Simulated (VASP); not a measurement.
Crystal: PtSe2.

```
CELL_PARAMETERS angstrom
3.72400 0.00000 0.00000
-1.86200 3.22508 0.00000
0.00000 0.00000 5.06200
ATOMIC_POSITIONS crystal
Pt 0.00000 0.00000 0.00000
Se 0.33333 0.66667 0.25000
Se 0.66667 0.33333 0.75000
```

```yaml
Program: VASP 6.6.1
Task: relaxation of cell and atoms
Functional: PBE
Dispersion: D3(BJ)
Potentials_or_basis: VASP PAW PBE potentials, release 64 (Pt, Se)
Cutoff: 500 eV
k_mesh: 6 × 6 × 4
Occupations: gaussian, width 0.1 eV
Spin: no spin polarisation
```

At the start: pressure 3.5 GPa; volume 20.27 Å³/atom.

Problem. Where does the relaxation end?

Solution. Over 13 steps the energy falls by 17.1 meV/atom and the volume is 19.78 Å³/atom (-2.4 %); space group P-3m1 (No. 164, to 0.1 Å) before and after.

Step by step:
```csv
step,energy change (eV),largest force (eV/Å),pressure (GPa),volume (Å³)
1,0.0000,0.6085,3.48,60.80
2,0.0311,0.3821,-5.83,64.75
3,-0.0238,0.1838,-0.58,62.31
4,-0.0238,0.1917,-0.50,62.28
5,-0.0291,0.1698,-0.45,61.91
6,-0.0422,0.0881,-0.19,60.80
7,-0.0435,0.1816,0.84,58.59
8,-0.0481,0.0148,0.25,59.75
9,-0.0483,0.0408,0.34,59.55
10,-0.0486,0.1679,-1.14,59.74
11,-0.0501,0.1068,-0.44,59.65
12,-0.0494,0.0778,0.84,58.92
13,-0.0512,0.0259,0.11,59.33
```

Final structure:
```
CELL_PARAMETERS angstrom
3.76527 0.00000 0.00000
-1.88264 3.26082 0.00000
0.00000 0.00000 4.83243
ATOMIC_POSITIONS crystal
Pt 0.00000 0.00000 0.00000
Se 0.33333 0.66667 0.26618
Se 0.66667 0.33333 0.73382
```

Caveat: the relaxation stopped at a loose force limit of 0.05 eV/Å, so its end isn't a converged minimum.

Cost: the PBE+D3(BJ) cell relaxation behind this (3 atoms in its input) took 3.4 min of wall time on one MPI rank of Intel Xeon 8481C. Launch command: `mpirun -np 1 vasp_std > vasp.out`. The host was shared, so the time is rough.
